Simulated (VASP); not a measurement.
The system is NiGe3O4.

```
Ni Ge O
1.0
    -3.02560    3.02560    3.02560
     3.02560   -3.02560    3.02560
     3.02560    3.02560   -3.02560
Ni Ge O
1 3 4
Direct
  0.00000 0.00000 0.00000
  0.00000 0.50000 0.50000
  0.50000 0.00000 0.50000
  0.50000 0.50000 0.00000
  0.36770 0.36770 0.36770
  0.00000 0.00000 0.63230
  0.00000 0.63230 0.00000
  0.63230 0.00000 0.00000
```

The cell was generated, and may not be a known phase.

| Quantity | Value |
| --- | --- |
| Program | VASP 6.6.1 |
| Task | relaxation of cell and atoms |
| Functional | PBE |
| Potentials or basis | VASP PAW PBE potentials, release 64 (Ni, Ge_d, O) |
| Cutoff | 600 eV |
| k mesh | 3 × 3 × 3 |
| Occupations | gaussian, width 0.15 eV |
| Spin | collinear spin, ferromagnetic start |
| Starting moments | [2.0, 0.0, 0.0, 0.0, 0.0, 0.0, 0.0, 0.0] μB |

At the start: pressure -7.6 GPa; volume 13.85 Å³/atom.

Problem. Where does the relaxation end?

Solution. Over 8 steps the energy falls by 45.6 meV/atom and the volume is 12.14 Å³/atom (-12.3 %); space group I-43m (No. 217, to 0.1 Å) before and after; moment 2.07 μB per cell.

Step by step:
| step | energy change (eV) | largest force (eV/Å) | pressure (GPa) | volume (Å³) |
| --- | --- | --- | --- | --- |
| 1 | 0.0000 | 0.0854 | -7.56 | 110.79 |
| 2 | -0.1893 | 0.7661 | 2.28 | 100.64 |
| 3 | -0.2048 | 0.5674 | -0.13 | 102.68 |
| 4 | -0.2587 | 0.4678 | -0.14 | 101.34 |
| 5 | -0.3523 | 0.2029 | 1.01 | 97.39 |
| 6 | -0.3574 | 0.1070 | 1.66 | 96.03 |
| 7 | -0.3507 | 0.1505 | -2.20 | 98.69 |
| 8 | -0.3647 | 0.0055 | -0.02 | 97.14 |

Final structure:
```xyz
8
Lattice="-2.8958 2.8958 2.8958 2.8958 -2.8958 2.8958 2.8958 2.8958 -2.8958" Properties=species:S:1:pos:R:3 pbc="T T T"
Ni   -2.8958    2.8958    2.8958
Ge    0.0000    2.8958    2.8958
Ge    0.0000    2.8958    0.0000
Ge    0.0000    0.0000    2.8958
O     1.1412    1.1412    1.1412
O     1.7546    1.7546   -1.7546
O     1.7546   -1.7546    1.7546
O    -1.7546    1.7546    1.7546
```

Caveat: the k points lie up to 0.51 Å⁻¹ apart in the final cell; a cell with one magnetic atom can't hold antiferromagnetic order, which such compounds often take.

Timing: the PBE cell relaxation behind this (8 atoms in its input) took 13 min on one MPI rank of virtual AMD Turin. Launch command: `mpirun -np 1 vasp_std > vasp.out`. The host was shared with other jobs, which can slow a run.
